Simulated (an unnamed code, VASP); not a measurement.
# Os: VASP beside the unnamed code

INCAR

```
ALGO     = Normal         # electronic algorithm
EDIFF    = 1E-6           # SCF threshold, eV
ENCUT    = 600            # plane-wave cutoff, eV
GGA      = CA             # functional
GGA_COMPAT= False        
ISIF     = 2              # what is computed and relaxed
ISMEAR   = -1             # smearing method
LASPH    = True           # aspherical terms in the spheres
LCHARG   = True           # write CHGCAR
LELF     = True           # ELF
LREAL    = False          # projectors in reciprocal space
LVHAR    = True         
LWAVE    = False          # write WAVECAR
NBANDS   = 15             # bands
NELM     = 120            # most SCF steps
PREC     = Accurate       # precision mode
SIGMA    = 0.15           # smearing width, eV
```

Contents of KPOINTS:

```
k-points
0
Gamma
  11 11 6
```

POSCAR

```
Os
1.0
    2.7700791260      0.0000000000      0.0000000000
   -1.3850395630      2.3989588972      0.0000000000
    0.0000000000      0.0000000000      4.3765446767
Os
2
Direct
    0.3333333333      0.6666666667      0.2500000000
    0.6666666667      0.3333333333      0.7500000000
```

Input for the unnamed code:

```yaml
crystal:
  lattice:
    - [2.7700791259847466, 0.0, 0.0]
    - [-1.3850395629923733, 2.39895889715498, 0.0]
    - [0.0, 0.0, 4.37654467668202]
  atoms:
    - { symbol: Os, position: [0.3333333333333333, 0.6666666666666666, 0.25] }
    - { symbol: Os, position: [0.6666666666666666, 0.3333333333333333, 0.75] }
accuracy: low
basis:
  ecutwfc: 500.0
kpoints:
  mp_grid:
    grid: [11, 11, 6]
hamiltonian:
  xc: lda
  pseudopotentials:
    kind: paw
scf:
  self_checks: low
  convergence:
    dr2_threshold: 1.0e-09
  lower_state_search: standard
  occupations:
    method: fermi_dirac
    width: 0.15
  initial_density:
    normalization: atom
output:
  stress: true
```

Alike in both runs: task single point; functional LDA; k mesh 11 × 11 × 6; occupations fermi-dirac, width 0.15 eV; no spin polarisation.

|  | VASP | unnamed code |
| --- | --- | --- |
| version | VASP 6.6.1 | unnamed code |
| potentials or method | VASP PAW LDA potentials, release 64 (Os), cutoff 600 eV | plane waves, PAW |
| valence electrons in the cell | 16 | 32 |

The unnamed code gave:

```
pressure (GPa)                                                : -22.8
traceless stress, the component that is largest in VASP (GPa) : -0.73
```

Question: Which values does VASP return?

Answer: Pressure (GPa): -22.1; traceless stress, the component that is largest in VASP (GPa): -0.78.

LDA's correlation is that of Perdew and Zunger in VASP and of Perdew and Wang (1992) in the unnamed code. VASP's potentials hold 16 valence electrons a cell and the unnamed code's 32, so a difference there can come from the potentials and not from the codes. The unnamed code's warnings: stress scf threshold loose.

Neither program's run includes spin-orbit coupling.
